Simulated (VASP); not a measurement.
# Si2Ge2H in VASP: notebook

Si2Ge2H is run at these levels: PBE+D3(BJ); tasks: single point.

Everything below comes from runs of VASP 6.6.1. Logs are shortened: lines on timing, memory, paths and dates and some standing lists are left out, and cuts for length are marked.

## 1. The cell of the first run

The cell holds a slab with vacuum, 10 atoms: a = 7.841 Å, b = 7.841 Å, c = 18.588 Å, α = 90.00°, β = 90.00°, γ = 120.00°.

## 2. Single point, PBE+D3(BJ)

Contents of INCAR:

```
SYSTEM = Si2Ge2H
ALGO = Normal
DIPOL = 0.5 0.5 0.249
EDIFF = 1E-6
ENCUT = 410
GGA = PE
GGA_COMPAT = .FALSE.
IDIPOL = 3
ISIF = 2
ISMEAR = 0
IVDW = 12
LASPH = .TRUE.
LCHARG = .FALSE.
LDIPOL = .TRUE.
LREAL = .FALSE.
LWAVE = .FALSE.
NBANDS = 48
NELM = 120
NELMDL = -8
PREC = Accurate
SIGMA = 0.1
```

Contents of KPOINTS:

```
k-points
0
G
  6 6 1
  0 0 0
```

Contents of POSCAR:

```
Si2Ge2H
1.0
    7.8413017966     -0.0000000001      0.0000000000
   -3.9206508982      6.7907665546      0.0000000000
    0.0000000000      0.0000000000     18.5880098198
Si Ge H
4 4 2
Direct
    0.1666666667      0.3333333333      0.2468263071
    0.1666666667      0.8333333333      0.2468263071
    0.6666666667      0.3333333333      0.2468263071
    0.6666666667      0.8333333333      0.2468263071
    0.3333333333      0.1666666667      0.2151924837
    0.3333333333      0.6666666667      0.2151924837
    0.8333333333      0.1666666667      0.2151924837
    0.8333333333      0.6666666667      0.2151924837
    0.6949620309      0.8050379691      0.3226816576
    0.8050379691      0.6949620309      0.3226816576
```

Potentials or basis: VASP PAW PBE potentials, release 64 (Si, Ge_d, H).

The run is started by

```console
$ cat potpaw_PBE.64/Si/POTCAR potpaw_PBE.64/Ge_d/POTCAR potpaw_PBE.64/H/POTCAR > POTCAR
$ mpirun -np 1 vasp_std > vasp.out
```

OUTCAR:

```text
SYSTEM = Si2Ge2H
   EDIFF = 1E-6
   ENCUT = 410
   GGA = PE
   ISIF = 2
   ISMEAR = 0
   IVDW = 12
   LASPH = .TRUE.
   LREAL = .FALSE.
   NELM = 120
   NELMDL = -8
   PREC = Accurate
 IVDW          = 12

 ion  position               nearest neighbor table
   1  0.167  0.333  0.247-   5 2.34   6 2.34   7 2.34
   2  0.167  0.833  0.247-   6 2.34   5 2.34   8 2.34
   3  0.667  0.333  0.247-   7 2.34   8 2.34   5 2.34
   4  0.667  0.833  0.247-   9 1.46   8 2.34   7 2.34   6 2.34
   5  0.333  0.167  0.215-   1 2.34   2 2.34   3 2.34
   6  0.333  0.667  0.215-   2 2.34   1 2.34   4 2.34
   7  0.833  0.167  0.215-   3 2.34   4 2.34   1 2.34
   8  0.833  0.667  0.215-   4 2.34   3 2.34   2 2.34
   9  0.695  0.805  0.323-   4 1.46
  10  0.805  0.695  0.323-

  LATTYP: Found a hexagonal cell.
 ALAT       =     7.8413017966
 C/A-ratio  =     2.3705260047

  Lattice vectors:

 A1 = (   7.8413017966,  -0.0000000001,   0.0000000000)
 A2 = (  -3.9206508982,   6.7907665546,   0.0000000000)
 A3 = (   0.0000000000,   0.0000000000,  18.5880098198)

Analysis of symmetry for initial positions (statically):
=====================================================================
 Subroutine PRICEL returns:
 Original cell was already a primitive cell.

 Routine SETGRP: Setting up the symmetry group for a
 hexagonal supercell.

 Subroutine GETGRP returns: Found  2 space group operations
 (whereof  1 operations were pure point group operations)
 out of a pool of 24 trial point group operations.

The static configuration has the point symmetry C_1 .
 The point group associated with its full space group is C_1h.

Analysis of symmetry for dynamics (positions and initial velocities):
=====================================================================
 Subroutine PRICEL returns:
 Original cell was already a primitive cell.

 Routine SETGRP: Setting up the symmetry group for a
 hexagonal supercell.

 Subroutine GETGRP returns: Found  2 space group operations
 (whereof  1 operations were pure point group operations)
 out of a pool of 24 trial point group operations.

The dynamic configuration has the point symmetry C_1 .
 The point group associated with its full space group is C_1h.

 Subroutine INISYM returns: Found  2 space group operations
 (whereof  1 operations are pure point group operations),
 and found     1 'primitive' translations

----------------------------------------------------------------------------------------

                                     Primitive cell

  volume of cell :     989.7827

  direct lattice vectors                    reciprocal lattice vectors
     7.841301797 -0.000000000  0.000000000     0.127529845  0.073629390  0.000000000
    -3.920650898  6.790766555  0.000000000     0.000000000  0.147258780  0.000000000
     0.000000000  0.000000000 18.588009820     0.000000000  0.000000000  0.053798121

  length of vectors
     7.841301797  7.841301797 18.588009820     0.147258780  0.147258780  0.053798121

  position of ions in fractional coordinates (direct lattice)
     0.166666667  0.333333333  0.246826307
     0.166666667  0.833333333  0.246826307
     0.666666667  0.333333333  0.246826307
     0.666666667  0.833333333  0.246826307
     0.333333333  0.166666667  0.215192484
     0.333333333  0.666666667  0.215192484
     0.833333333  0.166666667  0.215192484
     0.833333333  0.666666667  0.215192484
     0.694962031  0.805037969  0.322681658
     0.805037969  0.694962031  0.322681658

  ion indices of the primitive-cell ions
   primitive index   ion index
                 1           1
                 2           2
                 3           3
                 4           4
                 5           5
                 6           6
                 7           7
                 8           8
                 9           9
                10          10

----------------------------------------------------------------------------------------

 KPOINTS: k-points

Automatic generation of k-mesh.
 Grid dimensions read from file:
 generate k-points for:    6    6    1

 Generating k-lattice:

  Cartesian coordinates                     Fractional coordinates (reciprocal lattice)
     0.021254974  0.012271565  0.000000000     0.166666667  0.000000000  0.000000000
     0.000000000  0.024543130  0.000000000     0.000000000  0.166666667  0.000000000
     0.000000000  0.000000000  0.053798121     0.000000000  0.000000000  1.000000000

  Length of vectors
     0.024543130  0.024543130  0.053798121

  Shift w.r.t. Gamma in fractional coordinates (k-lattice)
     0.000000000  0.000000000  0.000000000

 Subroutine IBZKPT returns following result:
 ===========================================

 Found     13 irreducible k-points:

 Following reciprocal coordinates:
            Coordinates               Weight
  0.000000  0.000000  0.000000      1.000000
  0.166667 -0.000000  0.000000      4.000000
 -0.166667  0.166667  0.000000      2.000000
  0.333333 -0.000000  0.000000      4.000000
 -0.333333  0.333333  0.000000      2.000000
  0.500000 -0.000000  0.000000      2.000000
  0.500000  0.500000  0.000000      1.000000
  0.166667  0.166667  0.000000      2.000000
 -0.166667  0.333333  0.000000      4.000000
  0.333333  0.166667  0.000000      4.000000
 -0.166667  0.500000  0.000000      4.000000
  0.500000  0.333333  0.000000      4.000000
  0.333333  0.333333  0.000000      2.000000
   k-points           NKPTS =     13   k-points in BZ     NKDIM =     13   number of bands    NBANDS=     48
   number of dos      NEDOS =    301   number of ions     NIONS =     10
   total plane-waves  NPLWV = 367416
   dimension x,y,z NGX =    54 NGY =   54 NGZ =  126
   dimension x,y,z NGXF=   108 NGYF=  108 NGZF=  252
   ions per type =               4   4   2
   NGX,Y,Z   is equivalent  to a cutoff of  11.45, 11.45, 11.27 a.u.
   NGXF,Y,Z  is equivalent  to a cutoff of  22.90, 22.90, 22.54 a.u.
 SYSTEM =  Si2Ge2H
   PREC   = accura    normal or accurate (medium, high low for compatibility)
   ISTART =      0    job   : 0-new  1-cont  2-samecut
   ICHARG =      2    charge: 1-file 2-atom 10-const
   ISPIN  =      1    spin polarized calculation?
   LNONCOLLINEAR =      F non collinear calculations
   LSORBIT =      F    spin-orbit coupling
   LASPH  =      T    aspherical Exc in radial PAW
   ENCUT  =  410.0 eV  30.13 Ry    5.49 a.u.  12.95 12.95 30.69*2*pi/ulx,y,z
   NELM   =    120;   NELMIN=  2; NELMDL= -8     # of ELM steps
   EDIFF  = 0.1E-05   stopping-criterion for ELM
   LREAL  =      F    real-space projection
   EDIFFG = 0.1E-04   stopping-criterion for IOM
   NSW    =      0    number of steps for IOM
   IBRION =     -1    ionic relax: 0-MD 1-quasi-New 2-CG
   NFREE  =      0    steps in history (QN), initial steepest desc. (CG)
   ISIF   =      2    stress and relaxation
   ISYM   =      2    0-nonsym 1-usesym 2-fastsym
   POTIM  = 0.5000    time-step for ionic-motion
   TEBEG  =    0.0;   TEEND  =   0.0 temperature during run
   PSTRESS=    0.0 pullay stress
   NELECT =      74.0000    total number of electrons
   NUPDOWN=      -1.0000    fix difference up-down
   EMIN   =  10.00;   EMAX   =-10.00  energy-range for DOS
   EFERMI =   0.00;   METHOD = LEGACY
   ISMEAR =     0;   SIGMA  =   0.10  broadening in eV -4-tet -1-fermi 0-gaus
   EFERMI_NEDOS =   21; number of points for ismear=-14 and -15
   IALGO  =     38    algorithm
   IMIX   =      4    mixing-type and parameters
     AMIX     =   0.40;   BMIX     =  1.00
     AMIX_MAG =   1.60;   BMIX_MAG =  1.00
  volume/ion in A,a.u.               =      98.98       667.94
  Fermi-wavevector in a.u.,A,eV,Ry     =   0.689666  1.303280  6.471463  0.475639
  Thomas-Fermi vector in A             =   1.770815
   LORBIT       =      0    0 simple, 1 ext, 2 COOP (PROOUT), +10 PAW based schemes
   GGA     = PE    functional components
   LHFCALC =     F    Hartree Fock is set to
   AEXX    =    0.0000 exact exchange contribution
   IVDW    =    12    specifies the selected vdW correction
   LEPSILON=     F    determine dielectric tensor
   LRPA    =     F    only Hartree local field effects (RPA)
 non-spin polarized calculation
 Gauss-broadening in eV      SIGMA  =   0.10
  energy-cutoff  :      410.00
  volume of cell :      989.78
 maximum number of plane-waves:     18717
 NGX is ok and might be reduce to    54
   NGX = 25   NGY = 25   NGZ = 61

 number of electron      73.9999921 magnetization

 dipolmoment           0.000000      0.000000      0.036329 electrons x Angstroem

 Free energy of the ion-electron system (eV)
  ---------------------------------------------------
  ext. energy  EPLUGINS =         0.00000000
  ---------------------------------------------------
  free energy    TOTEN  =       -40.06603916 eV

  energy without entropy =      -40.05330574  energy(sigma->0) =      -40.05967245

 E-fermi :  -2.7719     XC(G=0):  -2.4741

 val. band max:       -2.7912249833   @ k =   0.5000  -0.0000   0.0000
 cond. band min:      -2.7091287988   @ k =   0.1667  -0.0000   0.0000
 fundamental gap:      0.0820961846
 Fermi energy:        -2.7719472943

 k-point     1 :       0.0000    0.0000    0.0000
  band No.  band energies     occupation
      1     -27.3470      2.00000
      2     -27.3223      2.00000
      3     -27.3168      2.00000
      4     -27.2616      2.00000
      5     -27.2592      2.00000
      6     -27.0607      2.00000
[... 40 lines left out ...]
     47       0.6784      0.00000
     48       1.3862      0.00000

 k-point     2 :       0.1667   -0.0000    0.0000
  band No.  band energies     occupation
      1     -27.3470      2.00000
      2     -27.3223      2.00000
      3     -27.3168      2.00000
      4     -27.2615      2.00000
      5     -27.2592      2.00000
      6     -27.0603      2.00000
[... 40 lines left out ...]
     47       0.9733      0.00000
     48       1.4631      0.00000

 k-point     3 :      -0.1667    0.1667    0.0000
  band No.  band energies     occupation
      1     -27.3470      2.00000
      2     -27.3223      2.00000
      3     -27.3168      2.00000
      4     -27.2615      2.00000
      5     -27.2592      2.00000
      6     -27.0606      2.00000
[... 40 lines left out ...]
     47       0.9823      0.00000
     48       1.4768      0.00000

 k-point     4 :       0.3333   -0.0000    0.0000
  band No.  band energies     occupation
      1     -27.3470      2.00000
      2     -27.3223      2.00000
      3     -27.3168      2.00000
      4     -27.2615      2.00000
      5     -27.2591      2.00000
      6     -27.0593      2.00000
[... 397 lines left out ...]
     47       1.7411      0.00000
     48       1.8286      0.00000

 k-point    12 :       0.5000    0.3333    0.0000
  band No.  band energies     occupation
      1     -27.3470      2.00000
      2     -27.3223      2.00000
      3     -27.3168      2.00000
      4     -27.2615      2.00000
      5     -27.2591      2.00000
      6     -27.0602      2.00000
[... 40 lines left out ...]
     47       1.7478      0.00000
     48       1.8567      0.00000

 k-point    13 :       0.3333    0.3333    0.0000
  band No.  band energies     occupation
      1     -27.3470      2.00000
      2     -27.3223      2.00000
      3     -27.3168      2.00000
      4     -27.2615      2.00000
      5     -27.2591      2.00000
      6     -27.0592      2.00000
[... 40 lines left out ...]
     47       1.1745      0.00000
     48       1.3215      0.00000

------------------------ aborting loop because EDIFF is reached ----------------------------------------

 vacuum level on the upper side and lower side of the slab       (xc-potential included)        -0.022        -0.120

 Edisp (eV)   -1.46004

 E8    (eV) :    -0.6512

  FORCE on cell =-STRESS in cart. coord.  units (eV):
  Direction    XX          YY          ZZ          XY          YZ          ZX
  --------------------------------------------------------------------------------------
  -------------------------------------------------------------------------------------
  Total       2.38936     1.93991    -0.86922    -0.38923    -0.16542     0.28652
  in kB       3.86769     3.14016    -1.40703    -0.63005    -0.26777     0.46379
  external pressure =        1.87 kB  Pullay stress =        0.00 kB

 VOLUME and BASIS-vectors are now :
 -----------------------------------------------------------------------------
  energy-cutoff  :      410.00
  volume of cell :      989.78
      direct lattice vectors                 reciprocal lattice vectors
     7.841301797 -0.000000000  0.000000000     0.127529845  0.073629390  0.000000000
    -3.920650898  6.790766555  0.000000000     0.000000000  0.147258780  0.000000000
     0.000000000  0.000000000 18.588009820     0.000000000  0.000000000  0.053798121

 POSITION                                       TOTAL-FORCE (eV/Angst)
 -----------------------------------------------------------------------------------
      0.00000      2.26359      4.58801        -0.034797      0.020090      0.015818
     -1.96033      5.65897      4.58801         0.519083      0.081345     -0.014616
      3.92065      2.26359      4.58801         0.189095     -0.490212     -0.014616
      1.96033      5.65897      4.58801        -0.540472      0.312041     -0.021065
      1.96033      1.13179      4.00000        -0.029205      0.016861     -0.135537
     -0.00000      4.52718      4.00000        -0.582359     -0.199163     -0.239990
      5.88098      1.13179      4.00000        -0.118699      0.603919     -0.239990
      3.92065      4.52718      4.00000         0.493532     -0.284941      0.909675
      2.29313      5.46682      5.99801        -0.562980      0.325037      1.193534
      3.58784      4.71932      5.99801         0.666801     -0.384978     -1.453212
 -----------------------------------------------------------------------------------
    total drift:                               -0.000002     -0.000003      0.000212

  FREE ENERGIE OF THE ION-ELECTRON SYSTEM (eV)
  ---------------------------------------------------
  free  energy   TOTEN  =       -41.5260836521 eV

  energy  without entropy=      -41.5133502302  energy(sigma->0) =      -41.51971694

 vacuum level on the upper side and lower side of the slab         1.762         1.658
```

Wall time 32 min (1 thread of Oxide Virtual Turin-like, shared host); peak memory 0.94 GiB.

Results:

- Free energy: -41.5261 eV
- Largest force: 1.645 eV/Å
- Band gap on the k mesh: zero (bands 37 and 38 overlap by 0.01 eV)
- Dispersion energy per atom: -0.146 eV

Forces in eV/Å, atoms in the order of the input:
```
Si  -0.035  0.020  0.016
Si   0.519  0.081 -0.015
Si   0.189 -0.490 -0.015
Si  -0.540  0.312 -0.021
Ge  -0.029  0.017 -0.136
Ge  -0.582 -0.199 -0.240
Ge  -0.119  0.604 -0.240
Ge   0.494 -0.285  0.910
H   -0.563  0.325  1.194
H    0.667 -0.385 -1.453
```

## 3. Single point, PBE+D3(BJ)

Contents of INCAR:

```
PREC = Accurate
ENCUT = 410
EDIFF = 1E-6
ISMEAR = 0
SIGMA = 0.1
LREAL = F
LASPH = T
NELM = 120
ALGO = Normal
ISIF = 2
LWAVE = F
LCHARG = F
LDIPOL = T
IDIPOL = 3
DIPOL = 0.5 0.5 0.253
GGA = PE
IVDW = 12
NBANDS = 48
GGA_COMPAT = F
NELMDL = -8
```

Contents of KPOINTS:

```
Automatic mesh
0
Gamma
  6 6 1
```

Edit POSCAR of step 2 so:

```diff
@@ -16,3 +16,3 @@
     0.8333333333      0.6666666667      0.2151924837
-    0.6949620309      0.8050379691      0.3226816576
-    0.8050379691      0.6949620309      0.3226816576
+    0.6819296288      0.8180703712      0.3398970563
+    0.8180703712      0.6819296288      0.3398970563
```

Potentials or basis: VASP PAW PBE potentials, release 64 (Si, Ge_d, H).

The run is started by

```console
$ cat potpaw_PBE.64/Si/POTCAR potpaw_PBE.64/Ge_d/POTCAR potpaw_PBE.64/H/POTCAR > POTCAR
$ mpirun -np 1 vasp_std > vasp.out
```

OUTCAR:

```text
PREC = Accurate
   ENCUT = 410
   EDIFF = 1E-6
   ISMEAR = 0
   LREAL = F
   LASPH = T
   NELM = 120
   ISIF = 2
   GGA = PE
   IVDW = 12
   NELMDL = -8
 IVDW          = 12

 ion  position               nearest neighbor table
   1  0.167  0.333  0.247-   5 2.34   6 2.34   7 2.34
   2  0.167  0.833  0.247-   6 2.34   5 2.34   8 2.34
   3  0.667  0.333  0.247-   7 2.34   8 2.34   5 2.34
   4  0.667  0.833  0.247-   9 1.74   8 2.34   7 2.34   6 2.34
   5  0.333  0.167  0.215-   1 2.34   2 2.34   3 2.34
[... 882 lines left out ...]
  in kB       2.33760     2.08507    -9.84174    -0.21870     0.23647    -0.40958
  external pressure =       -1.81 kB  Pullay stress =        0.00 kB

 VOLUME and BASIS-vectors are now :
 -----------------------------------------------------------------------------
  energy-cutoff  :      410.00
  volume of cell :      989.78
      direct lattice vectors                 reciprocal lattice vectors
     7.841301797 -0.000000000  0.000000000     0.127529845  0.073629390  0.000000000
    -3.920650898  6.790766555  0.000000000     0.000000000  0.147258780  0.000000000
     0.000000000  0.000000000 18.588009820     0.000000000  0.000000000  0.053798121

 POSITION                                       TOTAL-FORCE (eV/Angst)
 -----------------------------------------------------------------------------------
      0.00000      2.26359      4.58801        -0.078582      0.045370      0.011817
     -1.96033      5.65897      4.58801         0.403614      0.073782      0.023736
      3.92065      2.26359      4.58801         0.137910     -0.386431      0.023736
      1.96033      5.65897      4.58801        -0.241096      0.139197      2.624334
      1.96033      1.13179      4.00000         0.004844     -0.002797     -0.149353
     -0.00000      4.52718      4.00000        -0.505079     -0.216162     -0.244392
      5.88098      1.13179      4.00000        -0.065338      0.545492     -0.244392
      3.92065      4.52718      4.00000         0.509299     -0.294044      1.118668
      2.13985      5.55532      6.31801        -0.308103      0.177883     -1.621740
      3.74113      4.63082      6.31801         0.142531     -0.082291     -1.542413
 -----------------------------------------------------------------------------------
    total drift:                               -0.000003     -0.000002     -0.000129

  FREE ENERGIE OF THE ION-ELECTRON SYSTEM (eV)
  ---------------------------------------------------
  free  energy   TOTEN  =       -41.0153870096 eV

  energy  without entropy=      -41.0019223234  energy(sigma->0) =      -41.00865467

 vacuum level on the upper side and lower side of the slab         1.927         1.556
```

Run time: 27 min. Hardware: 1 thread of Oxide Virtual Turin-like, shared host; peak memory 0.93 GiB.

What came out:

| Property | Result |
| --- | --- |
| Free energy | -41.0154 eV |
| Largest force | 2.639 eV/Å |
| Band gap on the k mesh | zero (bands 37 and 38 overlap by 0.04 eV) |
| Dispersion energy per atom | -0.147 eV |

Forces in eV/Å, atoms in the order of the input:
```
Si  -0.079  0.045  0.012
Si   0.404  0.074  0.024
Si   0.138 -0.386  0.024
Si  -0.241  0.139  2.624
Ge   0.005 -0.003 -0.149
Ge  -0.505 -0.216 -0.244
Ge  -0.065  0.545 -0.244
Ge   0.509 -0.294  1.119
H   -0.308  0.178 -1.622
H    0.143 -0.082 -1.542
```

Levels at points of the mesh, in eV from the Fermi level:
| k point | band 35 | band 36 | band 37 | band 38 | band 39 | band 40 |
| --- | --- | --- | --- | --- | --- | --- |
| (0.00, 0.00, 0.00) | -0.83 | -0.82 | -0.21 | -0.07 | 0.63 | 0.88 |
| (0.50, 0.00, 0.00) | -1.66 | -1.48 | -0.03 | 0.28 | 1.28 | 1.57 |
| (0.50, 0.50, 0.00) | -1.70 | -1.07 | -0.50 | 0.51 | 1.09 | 1.76 |

The gap in the log of VASP goes by the Fermi energy; the results here count the filled bands.